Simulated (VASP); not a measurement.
## SmGe2RuRh: single point with PBE

Crystal: SmGe2RuRh.

```xyz
5
Lattice="0.0221 4.0274 -0.0131 4.0901 0.0221 -0.0531 2.1228 2.0412 -5.0950" Properties=species:S:1:pos:R:3 pbc="T T T"
Ru    2.0796    4.1021   -2.6159
Rh    4.1436    2.0549   -2.4530
Ge    2.1153    2.0191   -1.3262
Ge    4.1075    3.9800   -3.8296
Sm    4.0662    0.0483   -0.0963
```

```yaml
Program: VASP 6.6.1
Task: single point
Functional: PBE
Potentials_or_basis: VASP PAW PBE potentials, release 64 (Ru_pv, Rh_pv, Ge_d, Sm)
Cutoff: 520 eV
k_mesh: 5 × 5 × 4, shifted
Occupations: gaussian, width 0.0177 eV
Spin: no spin polarisation
Dipole_correction: no
Further_INCAR_settings: ALGO = Normal; EDIFF = 1e-06; NBANDS = 44
```

```yaml
Pressure: 15.9 GPa
Largest_force: 1.955 eV/Å
Band_gap_on_the_k_mesh: zero (an odd number of electrons rules out a gap without spin polarisation)
```

Forces on the atoms (eV/Å):
```
Ru   0.202 -1.228  0.092
Rh  -0.207 -0.340 -1.234
Ge  -0.298  0.923  1.698
Ge   0.156  0.942 -1.005
Sm   0.147 -0.297  0.449
```

Stress tensor (GPa, compression positive):
```
20.90 -1.22  1.85
-1.22 15.11  0.79
 1.85  0.79 11.60
```

Levels at points of the mesh, in eV from the Fermi level:
| k point | band 34 | band 35 | band 36 | band 37 | band 38 | band 39 |
| --- | --- | --- | --- | --- | --- | --- |
| (0.50, 0.50, 0.00) | -0.83 | -0.58 | -0.12 | -0.06 | -0.03 | 0.06 |
| (0.50, 0.50, 0.50) | -0.97 | -0.50 | -0.13 | -0.05 | -0.04 | 0.07 |

It took 36 min on 1 thread of Intel Xeon 8259CL, with other jobs on the host, peak memory 0.37 GiB.

Caveat: the stress differs along the axes, from 12 to 21 GPa; spin-orbit coupling is left out, which moves the levels of the heavy elements; semilocal functionals describe open f shells poorly, which spoils levels, moments and volumes; forces of over 1 eV/Å act on the atoms, so gaps and moduli don't describe the material at rest. Spin polarisation is off, so any magnetic state and its effect on volume and gap are missing.
